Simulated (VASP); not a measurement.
A run of VASP 6.6.1 is set up as follows.

Contents of INCAR:

```
SYSTEM = Sc7As
ALGO = Fast ; EDIFF = 1E-6
ENCUT = 520 ; GGA = PE
ISIF = 2 ; ISMEAR = 0
LASPH = .TRUE. ; LCHARG = .TRUE.
LELF = .TRUE. ; LREAL = .FALSE.
LVHAR = .TRUE. ; LWAVE = .FALSE.
NBANDS = 51 ; NELM = 100
PREC = Accurate ; SIGMA = 0.2
```

File KPOINTS:

```
k-points
0
G
  4 4 2
  0 0 0
```

File POSCAR:

```
Sc7As
1.0
    4.4384267347      0.0000000000      0.0000000000
    0.0000000000      4.4384267347      0.0000000000
    0.0000000000      0.0000000000      9.1748867576
Sc As
7 1
Direct
    0.0000000000      0.5000000000      0.7624717298
    0.0000000000      0.0000000000      0.5000000000
    0.5000000000      0.5000000000      0.0000000000
    0.5000000000      0.5000000000      0.5000000000
    0.5000000000      0.0000000000      0.7624717298
    0.0000000000      0.5000000000      0.2375282702
    0.5000000000      0.0000000000      0.2375282702
    0.0000000000      0.0000000000      0.0000000000
```

Potentials or basis: VASP PAW PBE potentials, release 64 (Sc_sv, As).

Command:

```sh
$ cat potpaw_PBE.64/Sc_sv/POTCAR potpaw_PBE.64/As/POTCAR > POTCAR
$ mpirun -np 1 vasp_std > vasp.out
```

Q: Predict the band gap on the k mesh.

A: Zero (bands 41 and 42 overlap by 0.70 eV).

Q: Predict the largest force.

A: 0.029 eV/Å.

Q: Estimate the pressure.

A: -0.1 GPa.

Stress tensor (GPa, compression positive):
```
-0.22  0.00  0.00
 0.00 -0.22  0.00
 0.00  0.00  0.19
```

The PBE single point behind this (8 atoms in its input) took 1.8 min of wall time on one MPI rank of Intel Xeon 6975P-C (Granite Rapids). The host was shared, so the time is rough.
